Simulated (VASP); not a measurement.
# Na (P6_3/mmc) in VASP: relaxation of cell and atoms with PBEsol

Aim: the relaxation of cell and atoms of Na with PBEsol.

Everything below comes from runs of VASP 6.6.1. Logs are shortened: lines on timing, memory, paths and dates and some standing lists are left out, and cuts for length are marked.

## (1) The cell of the first run

The structure is hexagonal, space group P6_3/mmc (No. 194). Conventional cell: a = 2.949 Å, b = 2.949 Å, c = 4.815 Å, α = 90.00°, β = 90.00°, γ = 120.00°. Within 3.9 Å of Na (site symmetry -6m2) lie 12 Na at 2.95 Å.

This isn't the form of Na at room conditions, which is bcc.

## (2) Relaxation of cell and atoms, PBEsol

The input, INCAR:

```
SYSTEM = Na
PREC = Accurate ; ENCUT = 1130
EDIFF = 1E-7 ; ISMEAR = 0
SIGMA = 0.1 ; LREAL = .FALSE.
LASPH = .TRUE. ; NELM = 120
ALGO = Normal ; ISIF = 3
LWAVE = .FALSE. ; LCHARG = .FALSE.
GGA = PS ; IBRION = 2
NSW = 80 ; EDIFFG = -0.05
GGA_COMPAT = .FALSE. ; NELMIN = 4
```

The input, KPOINTS:

```
regular mesh
0
G
  6 6 4
  0 0 0
```

The input, POSCAR:

```
Na
1.0
    2.9485558462      0.0000000000      0.0000000000
   -1.4742779231      2.5535242673      0.0000000000
    0.0000000000      0.0000000000      4.8154574171
Na
2
Direct
    0.3333333333      0.6666666667      0.2500000000
    0.6666666667      0.3333333333      0.7500000000
```

Potentials or basis: VASP PAW PBE potentials, release 64 (Na_sv).

The run is started by

```sh
$ cat potpaw_PBE.64/Na_sv/POTCAR > POTCAR
$ mpirun -np 1 vasp_std > vasp.out
```

OUTCAR:

```text
SYSTEM = Na
   PREC = Accurate
   ENCUT = 1130
   EDIFF = 1E-7
   ISMEAR = 0
   LREAL = .FALSE.
   LASPH = .TRUE.
   NELM = 120
   ISIF = 3
   GGA = PS
   IBRION = 2
   NSW = 80
   EDIFFG = -0.05
   NELMIN = 4

 ion  position               nearest neighbor table
   1  0.333  0.667  0.250-
   2  0.667  0.333  0.750-

  LATTYP: Found a hexagonal cell.
 ALAT       =     2.9485558462
 C/A-ratio  =     1.6331579486

  Lattice vectors:

 A1 = (   2.9485558462,   0.0000000000,   0.0000000000)
 A2 = (  -1.4742779231,   2.5535242673,   0.0000000000)
 A3 = (   0.0000000000,   0.0000000000,   4.8154574171)

Analysis of symmetry for initial positions (statically):
=====================================================================
 Subroutine PRICEL returns:
 Original cell was already a primitive cell.

 Routine SETGRP: Setting up the symmetry group for a
 hexagonal supercell.

 Subroutine GETGRP returns: Found 24 space group operations
 (whereof 12 operations were pure point group operations)
 out of a pool of 24 trial point group operations.

The static configuration has the point symmetry D_3d.
 The point group associated with its full space group is D_6h.

Analysis of symmetry for dynamics (positions and initial velocities):
=====================================================================
 Subroutine PRICEL returns:
 Original cell was already a primitive cell.

 Routine SETGRP: Setting up the symmetry group for a
 hexagonal supercell.

 Subroutine GETGRP returns: Found 24 space group operations
 (whereof 12 operations were pure point group operations)
 out of a pool of 24 trial point group operations.

The dynamic configuration has the point symmetry D_3d.
 The point group associated with its full space group is D_6h.

 Subroutine INISYM returns: Found 24 space group operations
 (whereof 12 operations are pure point group operations),
 and found     1 'primitive' translations

----------------------------------------------------------------------------------------

                                     Primitive cell

  volume of cell :      36.2566

  direct lattice vectors                    reciprocal lattice vectors
     2.948555846  0.000000000  0.000000000     0.339149079  0.195807812  0.000000000
    -1.474277923  2.553524267  0.000000000     0.000000000  0.391615624  0.000000000
     0.000000000  0.000000000  4.815457417     0.000000000  0.000000000  0.207664592

  length of vectors
     2.948555846  2.948555846  4.815457417     0.391615624  0.391615624  0.207664592

  position of ions in fractional coordinates (direct lattice)
     0.333333333  0.666666667  0.250000000
     0.666666667  0.333333333  0.750000000

  ion indices of the primitive-cell ions
   primitive index   ion index
                 1           1
                 2           2

----------------------------------------------------------------------------------------

 KPOINTS: regular mesh

Automatic generation of k-mesh.
 Grid dimensions read from file:
 generate k-points for:    6    6    4

 Generating k-lattice:

  Cartesian coordinates                     Fractional coordinates (reciprocal lattice)
     0.056524847  0.032634635  0.000000000     0.166666667 -0.000000000  0.000000000
     0.000000000  0.065269271  0.000000000     0.000000000  0.166666667  0.000000000
     0.000000000  0.000000000  0.051916148     0.000000000  0.000000000  0.250000000

  Length of vectors
     0.065269271  0.065269271  0.051916148

  Shift w.r.t. Gamma in fractional coordinates (k-lattice)
     0.000000000  0.000000000  0.000000000

 Subroutine IBZKPT returns following result:
 ===========================================

 Found     21 irreducible k-points:

 Following reciprocal coordinates:
            Coordinates               Weight
  0.000000  0.000000  0.000000      1.000000
  0.166667  0.000000  0.000000      6.000000
  0.333333 -0.000000  0.000000      6.000000
  0.500000 -0.000000  0.000000      3.000000
  0.166667  0.166667  0.000000      6.000000
  0.333333  0.166667  0.000000     12.000000
[... 13 lines left out ...]
  0.333333  0.166667  0.500000     12.000000
  0.333333  0.333333  0.500000      2.000000
   k-points           NKPTS =     21   k-points in BZ     NKDIM =     21   number of bands    NBANDS=     13
   number of dos      NEDOS =    301   number of ions     NIONS =      2
   total plane-waves  NPLWV =  55296
   dimension x,y,z NGX =    32 NGY =   32 NGZ =   54
   dimension x,y,z NGXF=    64 NGYF=   64 NGZF=  108
   ions per type =               2
   NGX,Y,Z   is equivalent  to a cutoff of  18.04, 18.04, 18.64 a.u.
   NGXF,Y,Z  is equivalent  to a cutoff of  36.08, 36.08, 37.29 a.u.
 SYSTEM =  Na
   PREC   = accura    normal or accurate (medium, high low for compatibility)
   ISTART =      0    job   : 0-new  1-cont  2-samecut
   ICHARG =      2    charge: 1-file 2-atom 10-const
   ISPIN  =      1    spin polarized calculation?
   LNONCOLLINEAR =      F non collinear calculations
   LSORBIT =      F    spin-orbit coupling
   LASPH  =      T    aspherical Exc in radial PAW
   ENCUT  = 1130.0 eV  83.05 Ry    9.11 a.u.   8.08  8.08 13.20*2*pi/ulx,y,z
   NELM   =    120;   NELMIN=  4; NELMDL= -5     # of ELM steps
   EDIFF  = 0.1E-06   stopping-criterion for ELM
   LREAL  =      F    real-space projection
   EDIFFG = -.5E-01   stopping-criterion for IOM
   NSW    =     80    number of steps for IOM
   IBRION =      2    ionic relax: 0-MD 1-quasi-New 2-CG
   NFREE  =      1    steps in history (QN), initial steepest desc. (CG)
   ISIF   =      3    stress and relaxation
   ISYM   =      2    0-nonsym 1-usesym 2-fastsym
   POTIM  = 0.5000    time-step for ionic-motion
   TEBEG  =    0.0;   TEEND  =   0.0 temperature during run
   PSTRESS=    0.0 pullay stress
   NELECT =      18.0000    total number of electrons
   NUPDOWN=      -1.0000    fix difference up-down
   EMIN   =  10.00;   EMAX   =-10.00  energy-range for DOS
   EFERMI =   0.00;   METHOD = LEGACY
   ISMEAR =     0;   SIGMA  =   0.10  broadening in eV -4-tet -1-fermi 0-gaus
   EFERMI_NEDOS =   21; number of points for ismear=-14 and -15
   IALGO  =     38    algorithm
   IMIX   =      4    mixing-type and parameters
     AMIX     =   0.40;   BMIX     =  1.00
     AMIX_MAG =   1.60;   BMIX_MAG =  1.00
  volume/ion in A,a.u.               =      18.13       122.34
  Fermi-wavevector in a.u.,A,eV,Ry     =   1.296294  2.449640 22.862917  1.680377
  Thomas-Fermi vector in A             =   2.427759
   LORBIT       =      0    0 simple, 1 ext, 2 COOP (PROOUT), +10 PAW based schemes
   GGA     = PS    functional components
   LHFCALC =     F    Hartree Fock is set to
   AEXX    =    0.0000 exact exchange contribution
   IVDW    =     0    specifies the selected vdW correction
   LEPSILON=     F    determine dielectric tensor
   LRPA    =     F    only Hartree local field effects (RPA)
 conjugate gradient relaxation of ions
 non-spin polarized calculation
 Gauss-broadening in eV      SIGMA  =   0.10
  energy-cutoff  :     1130.00
  volume of cell :       36.26
 maximum number of plane-waves:      3144
   NGX = 17   NGY = 17   NGZ = 27

--------------------------------------- Ionic step        1  -------------------------------------------

 number of electron      18.0000006 magnetization

 Free energy of the ion-electron system (eV)
  ---------------------------------------------------
  ext. energy  EPLUGINS =         0.00000000
  ---------------------------------------------------
  free energy    TOTEN  =        -1.53066475 eV

  energy without entropy =       -1.52856522  energy(sigma->0) =       -1.52961498

------------------------ aborting loop because EDIFF is reached ----------------------------------------

  FORCE on cell =-STRESS in cart. coord.  units (eV):
  Direction    XX          YY          ZZ          XY          YZ          ZX
  --------------------------------------------------------------------------------------
  -------------------------------------------------------------------------------------
  Total        4.5959653      4.5959653      4.0480617      0.0000000      0.0000000      0.0000000
  in kB      203.0955591    203.0955591    178.8837187      0.0000000      0.0000000      0.0000000
  external PRESSURE =     195.0249456 kB  Pullay stress =       0.0000000 kB

 VOLUME and BASIS-vectors are now :
 -----------------------------------------------------------------------------
  energy-cutoff  :     1130.00
  volume of cell :       36.26
      direct lattice vectors                 reciprocal lattice vectors
     2.948555846  0.000000000  0.000000000     0.339149079  0.195807812  0.000000000
    -1.474277923  2.553524267  0.000000000     0.000000000  0.391615624  0.000000000
     0.000000000  0.000000000  4.815457417     0.000000000  0.000000000  0.207664592
[... 145 lines left out ...]
 POSITION                                       TOTAL-FORCE (eV/Angst)
 -----------------------------------------------------------------------------------
     -0.00000      2.09197      1.44655         0.000000      0.000000      0.000000
      1.81170      1.04599      4.33965        -0.000000     -0.000000      0.000000
 -----------------------------------------------------------------------------------
    total drift:                                0.000000     -0.000000      0.000000

  FREE ENERGIE OF THE ION-ELECTRON SYSTEM (eV)
  ---------------------------------------------------
  free  energy   TOTEN  =        -2.7307586183 eV

  energy  without entropy=       -2.7286590670  energy(sigma->0) =       -2.72970884

--------------------------------------- Ionic step        6  -------------------------------------------

 number of electron      18.0000003 magnetization

 Free energy of the ion-electron system (eV)
  ---------------------------------------------------
  ext. energy  EPLUGINS =         0.00000000
  ---------------------------------------------------
  free energy    TOTEN  =        -2.74093588 eV

  energy without entropy =       -2.73883631  energy(sigma->0) =       -2.73988609

 E-fermi :   0.6072     XC(G=0):  -6.6304

 val. band max:        0.4847049745   @ k =   0.3333   0.1667   0.2500
 cond. band min:       0.9396353123   @ k =   0.5000  -0.0000   0.0000
 fundamental gap:      0.4549303379
 Fermi energy:         0.6071520199

 k-point     1 :       0.0000    0.0000    0.0000
  band No.  band energies     occupation
      1     -51.9395      2.00000
      2     -51.9368      2.00000
      3     -24.0588      2.00000
      4     -24.0171      2.00000
      5     -24.0171      2.00000
      6     -24.0121      2.00000
      7     -24.0097      2.00000
      8     -24.0097      2.00000
      9      -2.6422      2.00000
     10       1.4262      0.00000
     11       1.9404      0.00000
     12      10.8794      0.00000
     13      10.8794      0.00000

 k-point     2 :       0.1667    0.0000    0.0000
  band No.  band energies     occupation
      1     -51.9391      2.00000
      2     -51.9367      2.00000
      3     -24.0551      2.00000
      4     -24.0251      2.00000
      5     -24.0201      2.00000
      6     -24.0184      2.00000
      7     -24.0142      2.00000
      8     -24.0116      2.00000
      9      -2.2227      2.00000
     10       1.7968      0.00000
     11       2.3401      0.00000
[... 326 lines left out ...]
 POSITION                                       TOTAL-FORCE (eV/Angst)
 -----------------------------------------------------------------------------------
     -0.00000      2.13624      1.47412         0.000000     -0.000000      0.000000
      1.85003      1.06812      4.42236        -0.000000      0.000000      0.000000
 -----------------------------------------------------------------------------------
    total drift:                                0.000000     -0.000000      0.000000

  FREE ENERGIE OF THE ION-ELECTRON SYSTEM (eV)
  ---------------------------------------------------
  free  energy   TOTEN  =        -2.7409358753 eV

  energy  without entropy=       -2.7388363141  energy(sigma->0) =       -2.73988609

 reached required accuracy - stopping structural energy minimisation
```

Run time: 55 s. Hardware: 1 thread of Intel Xeon 6975P-C (Granite Rapids), shared host; peak memory 0.22 GiB.

Results:

* Free energy: -2.7409 eV
* Relaxed volume: 34.96 Å³/atom
* Relaxed cell: a = 3.700 Å, b = 3.700 Å, c = 5.896 Å, α = 90.00°, β = 90.00°, γ = 120.00°
* Space group after relaxing (to 0.1 Å): P6_3/mmc (No. 194)
* Energy gained by relaxing: 605.1 meV/atom
* Ionic steps: 6
* Pressure after relaxing: -0.1 GPa
* Band gap on the k mesh: zero (bands 9 and 10 overlap by 4.39 eV)

The path:
```csv
step,energy change (eV),largest force (eV/Å),pressure (GPa),volume (Å³)
1,0.0000,0.0000,19.50,36.26
2,-0.8995,0.0000,5.73,49.11
3,-1.1358,0.0000,2.26,59.12
4,-1.0666,0.0000,-3.71,83.02
5,-1.2001,0.0000,0.83,65.79
6,-1.2103,0.0000,-0.06,69.91
```

Final structure:
```
Na
1.0
     3.70007    0.00000    0.00000
    -1.85003    3.20435    0.00000
     0.00000    0.00000    5.89648
Na
2
Cartesian
  0.0000 2.1362 1.4741
  1.8500 1.0681 4.4224
```

Levels at points of the mesh, in eV from the Fermi level:
```csv
k point,band 6,band 7,band 8,band 9,band 10,band 11,band 12,band 13
"(0.00, 0.00, 0.00)",-24.62,-24.62,-24.62,-3.25,0.82,1.33,10.27,10.27
"(0.50, 0.00, 0.00)",-24.63,-24.63,-24.62,0.33,0.48,4.15,4.22,4.81
"(0.00, 0.00, 0.50)",-24.62,-24.62,-24.62,-2.14,-2.14,6.16,6.16,10.90
"(0.50, 0.00, 0.50)",-24.63,-24.63,-24.63,1.21,1.21,1.74,1.74,8.08
```

Caveat: the k points lie up to 0.33 Å⁻¹ apart in the final cell, too coarse for converged energies and pressures of a metal; the volume moved by over 15 % at a fixed basis, so the end points are rough; the PAW data sets were made with another functional, which shifts forces and pressure a little.

The gap in the log of VASP goes by the Fermi energy; the results here count the filled bands.